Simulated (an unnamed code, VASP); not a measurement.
One calculation of HRh8, two programs

Contents of INCAR:

```
PREC = Accurate
ENCUT = 520
EDIFF = 1E-6
ISMEAR = 0
SIGMA = 0.1
LREAL = F
LASPH = T
NELM = 100
ALGO = Normal
ISIF = 2
LWAVE = F
LCHARG = F
LDIPOL = T
IDIPOL = 3
DIPOL = 0.5 0.5 0.305
GGA = PE
IVDW = 12
NBANDS = 70
```

The input KPOINTS:

```
regular mesh
0
Gamma
  5 7 1
```

Contents of POSCAR:

```
HRh8
1.0
    5.3650160441      0.0000000000      0.0000000000
    0.0000000000      3.7936392259      0.0000000000
    0.0000000000      0.0000000000     21.2400770646
Rh H
8 1
Direct
    0.2500000000      0.5000000000      0.1883232338
    0.7500000000      0.5000000000      0.1883232338
    0.0000000000      0.0000000000      0.2514705570
    0.5000000000      0.0000000000      0.2514705570
    0.2500000000      0.5000000000      0.3153506346
    0.7500000000      0.5000000000      0.3153506346
    0.0000000000      0.0000000000      0.3738252475
    0.5000000000      0.0000000000      0.3738252475
    0.1666666667      0.1250000000      0.4915272686
```

Input for the unnamed code:

```yaml
crystal:
  lattice:
    - [5.3650160441, 0.0, 0.0]
    - [0.0, 3.7936392259, 0.0]
    - [0.0, 0.0, 21.2400770646]
  atoms:
    - { symbol: Rh, position: [0.25, 0.5, 0.1883232338] }
    - { symbol: Rh, position: [0.75, 0.5, 0.1883232338] }
    - { symbol: Rh, position: [0.0, 0.0, 0.251470557] }
    - { symbol: Rh, position: [0.5, 0.0, 0.251470557] }
    - { symbol: Rh, position: [0.25, 0.5, 0.3153506346] }
    - { symbol: Rh, position: [0.75, 0.5, 0.3153506346] }
    - { symbol: Rh, position: [0.0, 0.0, 0.3738252475] }
    - { symbol: Rh, position: [0.5, 0.0, 0.3738252475] }
    - { symbol: H, position: [0.1666666667, 0.125, 0.4915272686] }
basis:
  ecutwfc: 420
kpoints:
  mp_grid: { grid: [5, 7, 1] }
hamiltonian:
  xc: pbe
  pseudopotentials: { kind: paw, paw: { folder: soft_1 } }
  dispersion: d3bj
scf:
  occupations: { method: gaussian, width: 0.1 }
output:
  forces: true
  eigenvalues: true
  write_density: true
  write_potential: true
  elf: true
  volumetric_format: npy
efield:
  axis: 3
  dipole_correction: true
  ramp_width: 0.04
```

Alike in both runs: task single point; functional PBE; dispersion D3(BJ); k mesh 5 × 7 × 1; occupations gaussian, width 0.1 eV; no spin polarisation.

|  | VASP | unnamed code |
| --- | --- | --- |
| version | VASP 6.6.1 | unnamed code |
| potentials or method | VASP PAW PBE potentials, release 64 (Rh_pv, H) | scalar-relativistic, plane waves, PAW |
| plane-wave cutoff (eV) | 520 | 420 |
| valence electrons in the cell | 121 | 137 |

|  | VASP | unnamed code | unnamed code less VASP |
| --- | --- | --- | --- |
| gap on the k mesh at the Fermi level (eV) | none | none | - |
| rms of the force components (eV/Å) | 0.505 | 0.504 | -0.0009 |

Atom by atom the forces differ by 0.002 eV/Å (rms over components). A gap of «none» marks a metal or a gap that the smearing closes. VASP's potentials hold 121 valence electrons a cell and the unnamed code's 137, so a difference there can come from the potentials and not from the codes. The unnamed code's warnings: xc potential rough in thin density.

Cost of the runs:

|  | unnamed code | VASP |
| --- | --- | --- |
| wall time | 57 s | not given |
| run on | 2 threads | 1 core |
| processor | Arm Neoverse V1 | Intel Xeon Platinum 8259CL (Skylake/Cascade Lake) |
| launch command | `dft run input.yaml --threads 2 --pin off --max-ram 6144MiB --backend cpu --events-out ev --progress --plain --runs-dir out` | `mpirun -np 1 vasp_std > vasp.out` |

Each run was timed once on a host shared with other jobs, which can slow it. A time includes anything else that the run computed. The unnamed code was a development build.
